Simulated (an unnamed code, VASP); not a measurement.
One calculation of TiAl3, two programs

```
Ti Al
1.0
     3.94834    0.00000    0.00000
     0.00000    4.54060    0.00000
     0.00000    0.00000    3.94834
Ti Al
1 3
Direct
  0.00000 0.00000 0.00000
  0.50000 0.50000 0.00000
  0.50000 0.00000 0.50000
  0.00000 0.50000 0.50000
```

Change from the starting cell: strain +0.1500 x Voigt [0, 1, 0, 0, 0, 0], atoms carried along.

Alike in both runs: task single point; functional PBEsol; k mesh 12 × 12 × 12; occupations gaussian, width 0.15 eV; no spin polarisation.

|  | VASP | unnamed code |
| --- | --- | --- |
| version | VASP 6.6.1 | unnamed code |
| potentials or method | VASP PAW PBE potentials, release 64 (Ti_sv, Al) | scalar-relativistic, plane waves, PAW |
| plane-wave cutoff (eV) | 520 | 420 |
| valence electrons in the cell | 21 | 21 |

VASP gave:

* gap on the k mesh at the Fermi level (eV): none
* pressure (GPa): -10.2
* traceless stress, the component that is largest in VASP (GPa): -6.41

Estimate the unnamed code's values.

gap on the k mesh at the Fermi level (eV): none; pressure (GPa): -10.3; traceless stress, the component that is largest in VASP (GPa): -6.38.

VASP's potentials were made for PBE, not for PBEsol. A gap of «none» marks a metal or a gap that the smearing closes. With one functional, cell and mesh, what is left measures potentials, basis and numerics.

Cost of the runs:

|  | VASP | unnamed code |
| --- | --- | --- |
| wall time | not given | 5.1 s |
| run on | 1 core | 1 thread |
| processor | AMD EPYC 7R13 (Zen 3) | Intel Xeon 6975P-C (Granite Rapids) |
| launch command | `mpirun -np 1 vasp_std > vasp.out` | `dft run input.yaml --threads 1 --pin off --max-ram 2560MiB --backend cpu --events-out ev --progress --plain --runs-dir out` |

Each run was timed once on a shared host, so it is rough. A run may also have computed things that aren't shown. The unnamed code was a development build. These times show the scale of the cost.
